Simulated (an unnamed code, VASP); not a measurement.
## Two plane-wave programs on SiO2

```xyz
3
Lattice="-1.4500 1.4500 4.7178 1.4500 -1.4500 4.7178 1.4500 1.4500 -4.7178" Properties=species:S:1:pos:R:3 pbc="T T T"
Si    0.0000    0.0000    0.0000
O     0.0000    0.0000    3.2081
O     0.0000    0.0000    6.2275
```

Alike in both runs: task relaxation of cell and atoms; functional PBE; k mesh 8 × 8 × 8; occupations gaussian, width 0.1 eV; no spin polarisation.

|  | VASP | unnamed code |
| --- | --- | --- |
| version | VASP 6.6.1 | unnamed code |
| potentials or method | VASP PAW PBE potentials, release 64 (Si, O), cutoff 600 eV | scalar-relativistic, plane waves, PAW |
| valence electrons in the cell | 16 | 16 |

|  | VASP | unnamed code | unnamed code less VASP |
| --- | --- | --- | --- |
| gap on the k mesh at the Fermi level, each at its own relaxed structure (eV) | 0.13 | 0.13 | 0.000 |
| relaxed volume (Å³/atom) | 10.25 | 10.49 | +0.239 |
| relaxed length of the cell vector where the two differ most in proportion (Å) | 5.555 | 5.680 | +0.1252 |

Noted on VASP's run: the volume moved by over 15 %.

Time and hardware:

|  | VASP | unnamed code |
| --- | --- | --- |
| wall time | not given | 31 s |
| run on | 1 core | 1 thread |
| processor | Intel Xeon Platinum 8175M (Skylake/Cascade Lake) | Arm Neoverse V1 |
| launch command | `mpirun -np 1 vasp_std > vasp.out` | `dft run input.yaml --threads 1 --pin off --max-ram 2560MiB --backend cpu --events-out ev --progress --plain --runs-dir out` |

Each run was timed once on a host shared with other jobs, which can slow it. The unnamed code's time covers its whole relaxation, of 16 steps. The unnamed code was a development build. These times show the scale of the cost.
